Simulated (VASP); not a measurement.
A run of VASP 6.6.1 is set up as follows.

Contents of INCAR:

```
ALGO     = Normal         # electronic algorithm
EDIFF    = 1E-6           # SCF threshold, eV
ENCUT    = 520            # plane-wave cutoff, eV
GGA      = PE             # functional
GGA_COMPAT= F            
ISIF     = 2              # what is computed and relaxed
ISMEAR   = -1             # smearing method
LASPH    = T              # aspherical terms in the spheres
LCHARG   = T              # write CHGCAR
LELF     = T              # ELF
LREAL    = F              # projectors in reciprocal space
LVHAR    = T            
LWAVE    = F              # write WAVECAR
NBANDS   = 109            # bands
NELECT   = 184.0        
NELM     = 120            # most SCF steps
PREC     = Accurate       # precision mode
SIGMA    = 0.01           # smearing width, eV
```

KPOINTS

```
k-points
0
Gamma
  1 1 1
```

POSCAR

```
Hf8O17
1.0
    0.0000000000      5.0697034800      5.1017273300
    5.2943205200      0.0000000000      5.1017273300
    5.2943205200      5.0697034800      0.0000000000
Hf O
8 17
Direct
    0.2135932108      0.0200504010      0.0451879990
    0.7471277946      0.5461908352      0.5210380903
    0.3095452675      0.4892012621      1.0009990328
    0.7679498576      1.0143078782      0.4941034410
    0.2254602827      0.0589916110      0.4924661236
    0.7932971504      0.5377726150     -0.0120305505
    0.2600017531      0.5277124347      0.4979587500
    0.7742122376      0.9976476474      0.9722194887
    0.1400092548      0.3412542156     -0.1721943719
    0.5272626282      0.8513478982      0.5463812291
    0.4394507490      0.4941736280      0.6703338809
    0.8964337926      0.9332968841      0.2078901629
    0.1143656631      0.4038004067      0.3730403577
    0.5962033310      0.9188680360      0.8513744275
    0.3523816582      0.6617721108      0.1144296670
    0.8512832493      0.1567090771      0.6253157332
    0.1700474091      0.8714388673      0.4026910186
    0.6753854204      0.3789539538      0.9031199166
    0.4084834373      0.1437540340      0.1230225986
    0.9004993224      0.6535800094      0.6152849893
    0.1345224642      0.0238313535      0.8078290991
    0.6718676342      0.6763179028      0.2347236523
    0.0178114715      0.7014184603      0.9048411093
    0.5121481032      0.2727952583      0.4069837589
    0.9439904787      0.2616368710      0.2146691989
```

Potentials or basis: VASP PAW PBE potentials, release 64 (Hf_pv, O).

The run is started by

```bash
$ cat potpaw_PBE.64/Hf_pv/POTCAR potpaw_PBE.64/O/POTCAR > POTCAR
$ mpirun -np 1 vasp_gam > vasp.out
```

(1) Predict the largest force.

## Answers

(1) 0.854 eV/Å.

Caveat: the k points lie up to 1.06 Å⁻¹ apart, too coarse for converged energies, forces and pressures; the cell carries a net charge on a neutralising background, which shifts energy and pressure.

Run time: the PBE single point behind this (25 atoms in its input) took 77 s (wall time) on one MPI rank of Intel Xeon 8481C. The host was shared with other jobs, which can slow a run.
